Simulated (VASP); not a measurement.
# ZrS2 in VASP: single point with PBE+D3(BJ)

Aim: the single point of ZrS2 with PBE+D3(BJ).

All numbers are computed with VASP 6.6.1; they aren't measurements. Logs are shortened: lines on timing, memory, paths and dates and some standing lists are left out, and cuts for length are marked.

## (1) The cell of the first run

The cell holds a slab with vacuum, 3 atoms: a = 3.648 Å, b = 3.648 Å, c = 23.980 Å, α = 90.00°, β = 90.00°, γ = 120.00°.

## (2) Single point, PBE+D3(BJ)

INCAR

```
PREC = Accurate ; ENCUT = 400
EDIFF = 1E-6 ; ISMEAR = 0
SIGMA = 0.04 ; LREAL = F
LASPH = T ; NELM = 120
ALGO = Normal ; ISIF = 2
LWAVE = F ; LCHARG = T
LDIPOL = T ; IDIPOL = 3
DIPOL = 0.5 0.5 0.623 ; GGA = PE
IVDW = 12 ; LELF = T
LVHAR = T ; LVACPOTAV = T
NBANDS = 19 ; GGA_COMPAT = F
NELMDL = -8
```

KPOINTS

```
regular mesh
0
Gamma
  12 12 1
```

POSCAR

```
ZrS2
1.0
    3.6484476651      0.0000000000      0.0000000000
   -1.8242238325      3.1596483623      0.0000000000
    0.0000000000      0.0000000000     23.9800000000
S Zr
2 1
Direct
    0.0000000000      0.0000000000      0.5620207559
    0.3333333333      0.6666666667      0.6834858943
    0.6666666667      0.3333333333      0.6226676635
```

Potentials or basis: VASP PAW PBE potentials, release 64 (S, Zr_sv).

Launch:

```sh
$ cat potpaw_PBE.64/S/POTCAR potpaw_PBE.64/Zr_sv/POTCAR > POTCAR
$ mpirun -np 1 vasp_std > vasp.out
```

OUTCAR:

```text
PREC = Accurate
   ENCUT = 400
   EDIFF = 1E-6
   ISMEAR = 0
   LREAL = F
   LASPH = T
   NELM = 120
   ISIF = 2
   GGA = PE
   IVDW = 12
   NELMDL = -8
 IVDW          = 12

 ion  position               nearest neighbor table
   1  0.000  0.000  0.562-   3 2.56   3 2.56   3 2.56
   2  0.333  0.667  0.683-   3 2.56   3 2.56   3 2.56
   3  0.667  0.333  0.623-   1 2.56   1 2.56   1 2.56   2 2.56   2 2.56   2 2.56

  LATTYP: Found a hexagonal cell.
 ALAT       =     3.6484476651
 C/A-ratio  =     6.5726583471

  Lattice vectors:

 A1 = (   3.6484476651,   0.0000000000,   0.0000000000)
 A2 = (  -1.8242238325,   3.1596483623,   0.0000000000)
 A3 = (   0.0000000000,   0.0000000000,  23.9800000000)

Analysis of symmetry for initial positions (statically):
=====================================================================
 Subroutine PRICEL returns:
 Original cell was already a primitive cell.

 Routine SETGRP: Setting up the symmetry group for a
 hexagonal supercell.

 Subroutine GETGRP returns: Found  6 space group operations
 (whereof  6 operations were pure point group operations)
 out of a pool of 24 trial point group operations.

The static configuration has the point symmetry C_3v.

Analysis of symmetry for dynamics (positions and initial velocities):
=====================================================================
 Subroutine PRICEL returns:
 Original cell was already a primitive cell.

 Routine SETGRP: Setting up the symmetry group for a
 hexagonal supercell.

 Subroutine GETGRP returns: Found  6 space group operations
 (whereof  6 operations were pure point group operations)
 out of a pool of 24 trial point group operations.

The dynamic configuration has the point symmetry C_3v.

 Subroutine INISYM returns: Found  6 space group operations
 (whereof  6 operations are pure point group operations),
 and found     1 'primitive' translations

----------------------------------------------------------------------------------------

                                     Primitive cell

  volume of cell :     276.4369

  direct lattice vectors                    reciprocal lattice vectors
     3.648447665  0.000000000  0.000000000     0.274089172  0.158245457  0.000000000
[... 85 lines left out ...]
   NSW    =      0    number of steps for IOM
   IBRION =     -1    ionic relax: 0-MD 1-quasi-New 2-CG
   NFREE  =      0    steps in history (QN), initial steepest desc. (CG)
   ISIF   =      2    stress and relaxation
   ISYM   =      2    0-nonsym 1-usesym 2-fastsym
   POTIM  = 0.5000    time-step for ionic-motion
   TEBEG  =    0.0;   TEEND  =   0.0 temperature during run
   PSTRESS=    0.0 pullay stress
   NELECT =      24.0000    total number of electrons
   NUPDOWN=      -1.0000    fix difference up-down
   EMIN   =  10.00;   EMAX   =-10.00  energy-range for DOS
   EFERMI =   0.00;   METHOD = LEGACY
   ISMEAR =     0;   SIGMA  =   0.04  broadening in eV -4-tet -1-fermi 0-gaus
   EFERMI_NEDOS =   21; number of points for ismear=-14 and -15
   IALGO  =     38    algorithm
   IMIX   =      4    mixing-type and parameters
     AMIX     =   0.40;   BMIX     =  1.00
     AMIX_MAG =   1.60;   BMIX_MAG =  1.00
  volume/ion in A,a.u.               =      92.15       621.83
  Fermi-wavevector in a.u.,A,eV,Ry     =   0.724903  1.369868  7.149649  0.525484
  Thomas-Fermi vector in A             =   1.815490
   LORBIT       =      0    0 simple, 1 ext, 2 COOP (PROOUT), +10 PAW based schemes
   GGA     = PE    functional components
   LHFCALC =     F    Hartree Fock is set to
   AEXX    =    0.0000 exact exchange contribution
   IVDW    =    12    specifies the selected vdW correction
   LEPSILON=     F    determine dielectric tensor
   LRPA    =     F    only Hartree local field effects (RPA)
 non-spin polarized calculation
 Gauss-broadening in eV      SIGMA  =   0.04
  energy-cutoff  :      400.00
  volume of cell :      276.44
 maximum number of plane-waves:      5076
 NGX is ok and might be reduce to    24
   NGX = 11   NGY = 11   NGZ = 79

 dipolmoment           0.000000      0.000000     -0.000000 electrons x Angstroem

 number of electron      24.0000006 magnetization

 dipolmoment           0.000000      0.000000      0.000835 electrons x Angstroem

 Free energy of the ion-electron system (eV)
  ---------------------------------------------------
  ext. energy  EPLUGINS =         0.00000000
  ---------------------------------------------------
  free energy    TOTEN  =       -21.42593254 eV

  energy without entropy =      -21.42593254  energy(sigma->0) =      -21.42593254

 E-fermi :  -3.3729     XC(G=0):  -2.7649

 val. band max:       -3.7055649855   @ k =   0.0000   0.0000   0.0000
 cond. band min:      -2.5968096980   @ k =   0.5000  -0.0000   0.0000
 fundamental gap:      1.1087552875
 Fermi energy:        -3.3728929937

 k-point     1 :       0.0000    0.0000    0.0000
  band No.  band energies     occupation
      1     -52.5560      2.00000
      2     -30.6249      2.00000
      3     -30.4647      2.00000
      4     -30.4647      2.00000
      5     -16.1458      2.00000
      6     -14.9918      2.00000
[... 395 lines left out ...]
      6     -14.9581      2.00000
[... 11 lines left out ...]
     18       4.9196      0.00000
     19       5.3889      0.00000

------------------------ aborting loop because EDIFF is reached ----------------------------------------

 vacuum level on the upper side and lower side of the slab       (xc-potential included)        -0.121        -0.126

 Edisp (eV)   -0.73744

 E8    (eV) :    -0.3346

  FORCE on cell =-STRESS in cart. coord.  units (eV):
  Direction    XX          YY          ZZ          XY          YZ          ZX
  --------------------------------------------------------------------------------------
  -------------------------------------------------------------------------------------
  Total       0.00708     0.00708     0.06069     0.00000     0.00000     0.00000
  in kB       0.04103     0.04103     0.35174     0.00000     0.00000     0.00000
  external pressure =        0.14 kB  Pullay stress =        0.00 kB

 VOLUME and BASIS-vectors are now :
 -----------------------------------------------------------------------------
  energy-cutoff  :      400.00
  volume of cell :      276.44
      direct lattice vectors                 reciprocal lattice vectors
     3.648447665  0.000000000  0.000000000     0.274089172  0.158245457  0.000000000
    -1.824223832  3.159648362  0.000000000     0.000000000  0.316490915  0.000000000
     0.000000000  0.000000000 23.980000000     0.000000000  0.000000000  0.041701418

 POSITION                                       TOTAL-FORCE (eV/Angst)
 -----------------------------------------------------------------------------------
      0.00000      0.00000     13.47726         0.000000     -0.000000     -0.053262
     -0.00000      2.10643     16.38999        -0.000000      0.000000      0.020126
      1.82422      1.05322     14.93157        -0.000000      0.000000      0.033136
 -----------------------------------------------------------------------------------
    total drift:                               -0.000000      0.000000      0.000510

  FREE ENERGIE OF THE ION-ELECTRON SYSTEM (eV)
  ---------------------------------------------------
  free  energy   TOTEN  =       -22.1633771580 eV

  energy  without entropy=      -22.1633771580  energy(sigma->0) =      -22.16337716

 vacuum level on the upper side and lower side of the slab         2.694         2.681
```

stdout:

```text
POSCAR found type information on POSCAR S Zr
 POSCAR found :  2 types and       3 ions
 scaLAPACK will be used
 LDA part: xc-table for (Slater+PW92), standard interpolation
 POSCAR, INCAR and KPOINTS ok, starting setup
 FFT: planning ... GRIDC
 FFT: planning ... GRID_SOFT
 FFT: planning ... GRID
 WAVECAR not read
 entering main loop
```

It took 1.9 min on 1 thread of Intel Xeon (Emerald Rapids), shared host; peak memory 0.32 GiB.

What came out:

- Free energy: -22.1634 eV
- Largest force: 0.053 eV/Å
- Band gap on the k mesh: 1.11 eV (least direct gap 1.69 eV)
- Dispersion energy per atom: -0.246 eV
- Ionisation potential of the upper face: 6.40 eV

Forces in eV/Å, atoms in the order of the input:
```
S    0.000  0.000 -0.053
S    0.000  0.000  0.020
Zr   0.000  0.000  0.033
```
